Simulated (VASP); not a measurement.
# ZrPd2Se5 (R-3m) in VASP: single point with PBE

Aim: the single point of ZrPd2Se5 with PBE.

Program: VASP 6.6.1. These are calculated values, not measurements. Logs are shortened: lines on timing, memory, paths and dates and some standing lists are left out, and cuts for length are marked.

### 1 The cell of the first run

It takes space group R-3m (No. 166, trigonal). Conventional cell: a = 8.034 Å, b = 8.034 Å, c = 13.074 Å, α = 90.00°, β = 90.00°, γ = 120.00°. Within 3.2 Å of Zr (site symmetry -3m) lie 2 Pd at 2.39 Å. Within 3.2 Å of Pd (site symmetry 3m) lie 1 Zr at 2.39 Å and 4 Se at 2.87 to 3.04 Å. Within 3.3 Å of Se (site symmetry 2/m) lie 2 Se at 2.49 Å and 2 Pd at 3.04 Å. Within 3.3 Å of Se (site symmetry 3m) lie 4 Se at 2.49 to 2.55 Å and 1 Pd at 2.87 Å.

The cell was generated, and may not be a known phase.

### 2 Single point, PBE

File INCAR:

```
SYSTEM = ZrPd2Se5
PREC = Accurate ; ENCUT = 500
EDIFF = 1E-6 ; ISMEAR = 0
SIGMA = 0.15 ; LREAL = .FALSE.
LASPH = .TRUE. ; NELM = 120
ALGO = Normal ; ISIF = 2
LWAVE = .FALSE. ; LCHARG = .FALSE.
GGA = PE ; NBANDS = 41
GGA_COMPAT = .FALSE.
```

File KPOINTS:

```
regular mesh
0
G
  2 2 2
  0 0 0
```

File POSCAR:

```
ZrPd2Se5
1.0
    4.0168865158      2.3191505112      4.3579830466
   -4.0168865158      2.3191505112      4.3579830466
    0.0000000000     -4.6383010224      4.3579830466
Zr Pd Se
1 2 5
Direct
    0.5000000000      0.5000000000      0.5000000000
    0.3172843019      0.3172843019      0.3172843019
    0.6827156981      0.6827156981      0.6827156981
    0.0000000000      0.0000000000      0.5000000000
    0.5000000000      0.0000000000      0.0000000000
    0.0000000000      0.5000000000      0.0000000000
    0.0976491357      0.0976491357      0.0976491357
    0.9023508643      0.9023508643      0.9023508643
```

Potentials or basis: VASP PAW PBE potentials, release 64 (Zr_sv, Pd, Se).

The run is started by

```bash
> cat potpaw_PBE.64/Zr_sv/POTCAR potpaw_PBE.64/Pd/POTCAR potpaw_PBE.64/Se/POTCAR > POTCAR
> mpirun -np 1 vasp_std > vasp.out
```

OUTCAR:

```text
SYSTEM = ZrPd2Se5
   PREC = Accurate
   ENCUT = 500
   EDIFF = 1E-6
   ISMEAR = 0
   LREAL = .FALSE.
   LASPH = .TRUE.
   NELM = 120
   ISIF = 2
   GGA = PE

 ion  position               nearest neighbor table
   1  0.500  0.500  0.500-   2 2.39   3 2.39
   2  0.317  0.317  0.317-   1 2.39   7 2.87   4 3.04   6 3.04   5 3.04
   3  0.683  0.683  0.683-   1 2.39   8 2.87   4 3.04   6 3.04   5 3.04
   4  0.000  0.000  0.500-   7 2.49   8 2.49   2 3.04   3 3.04
   5  0.500  0.000  0.000-   7 2.49   8 2.49   2 3.04   3 3.04
   6  0.000  0.500  0.000-   7 2.49   8 2.49   2 3.04   3 3.04
   7  0.098  0.098  0.098-   4 2.49   5 2.49   6 2.49   8 2.55   2 2.87
   8  0.902  0.902  0.902-   4 2.49   5 2.49   6 2.49   7 2.55   3 2.87

  LATTYP: Found a trigonal (rhomboedric) cell.
 ALAT       =     6.3644208384
 COS(alpha) =     0.2033063747

  Lattice vectors:

 A1 = (   4.0168865158,   2.3191505112,   4.3579830466)
 A2 = (  -4.0168865158,   2.3191505112,   4.3579830466)
 A3 = (   0.0000000000,  -4.6383010224,   4.3579830466)

Analysis of symmetry for initial positions (statically):
=====================================================================
 Subroutine PRICEL returns:
 Original cell was already a primitive cell.

 Routine SETGRP: Setting up the symmetry group for a
 trigonal (rhombohedral) supercell.

 Subroutine GETGRP returns: Found 12 space group operations
 (whereof 12 operations were pure point group operations)
 out of a pool of 12 trial point group operations.

The static configuration has the point symmetry D_3d.

Analysis of symmetry for dynamics (positions and initial velocities):
=====================================================================
 Subroutine PRICEL returns:
 Original cell was already a primitive cell.

 Routine SETGRP: Setting up the symmetry group for a
 trigonal (rhombohedral) supercell.

 Subroutine GETGRP returns: Found 12 space group operations
 (whereof 12 operations were pure point group operations)
 out of a pool of 12 trial point group operations.

The dynamic configuration has the point symmetry D_3d.

 Subroutine INISYM returns: Found 12 space group operations
 (whereof 12 operations are pure point group operations),
 and found     1 'primitive' translations

----------------------------------------------------------------------------------------

                                     Primitive cell

  volume of cell :     243.5877

  direct lattice vectors                    reciprocal lattice vectors
     4.016886516  2.319150511  4.357983047     0.124474515  0.071865395  0.076487983
    -4.016886516  2.319150511  4.357983047    -0.124474515  0.071865395  0.076487983
     0.000000000 -4.638301022  4.357983047     0.000000000 -0.143730789  0.076487983

  length of vectors
     6.364420838  6.364420838  6.364420838     0.162815697  0.162815697  0.162815697

  position of ions in fractional coordinates (direct lattice)
     0.500000000  0.500000000  0.500000000
     0.317284302  0.317284302  0.317284302
     0.682715698  0.682715698  0.682715698
     0.000000000  0.000000000  0.500000000
     0.500000000  0.000000000  0.000000000
     0.000000000  0.500000000  0.000000000
     0.097649136  0.097649136  0.097649136
     0.902350864  0.902350864  0.902350864

  ion indices of the primitive-cell ions
   primitive index   ion index
                 1           1
                 2           2
                 3           3
                 4           4
                 5           5
                 6           6
                 7           7
                 8           8

----------------------------------------------------------------------------------------

 KPOINTS: regular mesh

Automatic generation of k-mesh.
 Grid dimensions read from file:
 generate k-points for:    2    2    2

 Generating k-lattice:

  Cartesian coordinates                     Fractional coordinates (reciprocal lattice)
     0.062237257  0.035932697  0.038243992     0.500000000  0.000000000  0.000000000
    -0.062237257  0.035932697  0.038243992     0.000000000  0.500000000  0.000000000
     0.000000000 -0.071865395  0.038243992     0.000000000  0.000000000  0.500000000

  Length of vectors
     0.081407849  0.081407849  0.081407849

  Shift w.r.t. Gamma in fractional coordinates (k-lattice)
     0.000000000  0.000000000  0.000000000

 Subroutine IBZKPT returns following result:
 ===========================================

 Found      4 irreducible k-points:

 Following reciprocal coordinates:
            Coordinates               Weight
  0.000000  0.000000  0.000000      1.000000
  0.500000 -0.000000 -0.000000      3.000000
  0.500000  0.500000 -0.000000      3.000000
  0.500000  0.500000  0.500000      1.000000
   k-points           NKPTS =      4   k-points in BZ     NKDIM =      4   number of bands    NBANDS=     41
   number of dos      NEDOS =    301   number of ions     NIONS =      8
   total plane-waves  NPLWV = 110592
   dimension x,y,z NGX =    48 NGY =   48 NGZ =   48
   dimension x,y,z NGXF=    96 NGYF=   96 NGZF=   96
   ions per type =               1   2   5
   NGX,Y,Z   is equivalent  to a cutoff of  12.54, 12.54, 12.54 a.u.
   NGXF,Y,Z  is equivalent  to a cutoff of  25.08, 25.08, 25.08 a.u.
 SYSTEM =  ZrPd2Se5
   PREC   = accura    normal or accurate (medium, high low for compatibility)
   ISTART =      0    job   : 0-new  1-cont  2-samecut
   ICHARG =      2    charge: 1-file 2-atom 10-const
   ISPIN  =      1    spin polarized calculation?
   LNONCOLLINEAR =      F non collinear calculations
   LSORBIT =      F    spin-orbit coupling
   LASPH  =      T    aspherical Exc in radial PAW
   ENCUT  =  500.0 eV  36.75 Ry    6.06 a.u.  11.60 11.60 11.60*2*pi/ulx,y,z
   NELM   =    120;   NELMIN=  2; NELMDL= -5     # of ELM steps
   EDIFF  = 0.1E-05   stopping-criterion for ELM
   LREAL  =      F    real-space projection
   EDIFFG = 0.1E-04   stopping-criterion for IOM
   NSW    =      0    number of steps for IOM
   IBRION =     -1    ionic relax: 0-MD 1-quasi-New 2-CG
   NFREE  =      0    steps in history (QN), initial steepest desc. (CG)
   ISIF   =      2    stress and relaxation
   ISYM   =      2    0-nonsym 1-usesym 2-fastsym
   POTIM  = 0.5000    time-step for ionic-motion
   TEBEG  =    0.0;   TEEND  =   0.0 temperature during run
   PSTRESS=    0.0 pullay stress
   NELECT =      62.0000    total number of electrons
   NUPDOWN=      -1.0000    fix difference up-down
   EMIN   =  10.00;   EMAX   =-10.00  energy-range for DOS
   EFERMI =   0.00;   METHOD = LEGACY
   ISMEAR =     0;   SIGMA  =   0.15  broadening in eV -4-tet -1-fermi 0-gaus
   EFERMI_NEDOS =   21; number of points for ismear=-14 and -15
   IALGO  =     38    algorithm
   IMIX   =      4    mixing-type and parameters
     AMIX     =   0.40;   BMIX     =  1.00
     AMIX_MAG =   1.60;   BMIX_MAG =  1.00
  volume/ion in A,a.u.               =      30.45       205.48
  Fermi-wavevector in a.u.,A,eV,Ry     =   1.037497  1.960586 14.645319  1.076401
  Thomas-Fermi vector in A             =   2.171938
   LORBIT       =      0    0 simple, 1 ext, 2 COOP (PROOUT), +10 PAW based schemes
   GGA     = PE    functional components
   LHFCALC =     F    Hartree Fock is set to
   AEXX    =    0.0000 exact exchange contribution
   IVDW    =     0    specifies the selected vdW correction
   LEPSILON=     F    determine dielectric tensor
   LRPA    =     F    only Hartree local field effects (RPA)
 non-spin polarized calculation
 Gauss-broadening in eV      SIGMA  =   0.15
  energy-cutoff  :      500.00
  volume of cell :      243.59
 maximum number of plane-waves:      6189
 NGX is ok and might be reduce to    48

 number of electron      62.0000004 magnetization

 Free energy of the ion-electron system (eV)
  ---------------------------------------------------
  ext. energy  EPLUGINS =         0.00000000
  ---------------------------------------------------
  free energy    TOTEN  =       -32.28650168 eV

  energy without entropy =      -32.22159311  energy(sigma->0) =      -32.25404740

 E-fermi :   2.9599     XC(G=0):  -8.5767

 val. band max:        2.9346355236   @ k =   0.5000  -0.0000  -0.0000
 cond. band min:       3.1822854873   @ k =   0.5000   0.5000   0.5000
 fundamental gap:      0.2476499638
 Fermi energy:         2.9598526406

 k-point     1 :       0.0000    0.0000    0.0000
  band No.  band energies     occupation
      1     -47.9337      2.00000
      2     -25.9864      2.00000
      3     -25.9864      2.00000
      4     -25.7341      2.00000
      5     -12.8957      2.00000
      6     -10.6272      2.00000
[... 33 lines left out ...]
     40       5.9837      0.00000
     41       6.5237      0.00000

 k-point     2 :       0.5000   -0.0000   -0.0000
  band No.  band energies     occupation
      1     -47.9337      2.00000
      2     -25.9864      2.00000
      3     -25.9864      2.00000
      4     -25.7342      2.00000
      5     -12.6649      2.00000
      6     -11.5016      2.00000
[... 33 lines left out ...]
     40       5.6762      0.00000
     41       5.7025      0.00000

 k-point     3 :       0.5000    0.5000   -0.0000
  band No.  band energies     occupation
      1     -47.9337      2.00000
      2     -25.9864      2.00000
      3     -25.9864      2.00000
      4     -25.7342      2.00000
      5     -12.3787      2.00000
      6     -11.8905      2.00000
[... 33 lines left out ...]
     40       5.9446      0.00000
     41       6.0458      0.00000

 k-point     4 :       0.5000    0.5000    0.5000
  band No.  band energies     occupation
      1     -47.9337      2.00000
      2     -25.9864      2.00000
      3     -25.9864      2.00000
      4     -25.7342      2.00000
      5     -12.1742      2.00000
      6     -11.9676      2.00000
[... 33 lines left out ...]
     40       7.0346      0.00000
     41       7.0346      0.00000

------------------------ aborting loop because EDIFF is reached ----------------------------------------

  FORCE on cell =-STRESS in cart. coord.  units (eV):
  Direction    XX          YY          ZZ          XY          YZ          ZX
  --------------------------------------------------------------------------------------
  -------------------------------------------------------------------------------------
  Total       -0.1063747     -0.1063747     -0.2177770      0.0000000      0.0000000      0.0000000
  in kB       -0.6996704     -0.6996704     -1.4324099      0.0000000      0.0000000      0.0000000
  external PRESSURE =      -0.9439169 kB  Pullay stress =       0.0000000 kB

 VOLUME and BASIS-vectors are now :
 -----------------------------------------------------------------------------
  energy-cutoff  :      500.00
  volume of cell :      243.59
      direct lattice vectors                 reciprocal lattice vectors
     4.016886516  2.319150511  4.357983047     0.124474515  0.071865395  0.076487983
    -4.016886516  2.319150511  4.357983047    -0.124474515  0.071865395  0.076487983
     0.000000000 -4.638301022  4.357983047     0.000000000 -0.143730789  0.076487983

 POSITION                                       TOTAL-FORCE (eV/Angst)
 -----------------------------------------------------------------------------------
      0.00000      0.00000      6.53697        -0.000000     -0.000000      0.000000
      0.00000      0.00000      4.14816         0.000000      0.000000     -0.072023
      0.00000      0.00000      8.92579         0.000000     -0.000000      0.072023
      0.00000     -2.31915      2.17899         0.000000     -0.000000     -0.000000
      2.00844      1.15958      2.17899         0.000000     -0.000000     -0.000000
     -2.00844      1.15958      2.17899         0.000000     -0.000000      0.000000
      0.00000      0.00000      1.27666         0.000000     -0.000000      0.047415
      0.00000      0.00000     11.79729         0.000000     -0.000000     -0.047415
 -----------------------------------------------------------------------------------
    total drift:                                0.000000     -0.000000      0.000000

  FREE ENERGIE OF THE ION-ELECTRON SYSTEM (eV)
  ---------------------------------------------------
  free  energy   TOTEN  =       -32.2865016818 eV

  energy  without entropy=      -32.2215931142  energy(sigma->0) =      -32.25404740
```

It took 87 s on 1 thread of Intel Xeon 8481C, shared host; peak memory 0.33 GiB.

What came out:

| Quantity | Value |
| --- | --- |
| Free energy | -32.2865 eV |
| Pressure | -0.1 GPa |
| Largest force | 0.072 eV/Å |
| Band gap on the k mesh | zero (bands 31 and 32 overlap by 0.25 eV) |

Forces on the atoms (eV/Å):
```
Zr   0.000  0.000  0.000
Pd   0.000  0.000 -0.072
Pd   0.000  0.000  0.072
Se   0.000  0.000  0.000
Se   0.000  0.000  0.000
Se   0.000  0.000  0.000
Se   0.000  0.000  0.047
Se   0.000  0.000 -0.047
```

Levels at points of the mesh, in eV from the Fermi level:
```tsv
k point	band 27	band 28	band 29	band 30	band 31	band 32	band 33	band 34	band 35	band 36
(0.00, 0.00, 0.00)	-1.26	-1.03	-1.03	-0.97	-0.97	-0.09	0.28	0.28	0.69	0.69
(0.50, 0.00, 0.00)	-1.81	-1.26	-1.13	-0.64	-0.03	0.33	0.56	0.65	0.92	1.32
(0.50, 0.50, 0.00)	-1.83	-1.17	-1.11	-0.99	-0.09	0.35	0.70	0.79	1.18	1.36
(0.50, 0.50, 0.50)	-2.08	-1.13	-0.99	-0.85	-0.85	-0.27	0.22	0.22	0.79	1.05
```

Caveat: the k points lie up to 0.51 Å⁻¹ apart.

The gap in the log of VASP goes by the Fermi energy; the results here count the filled bands.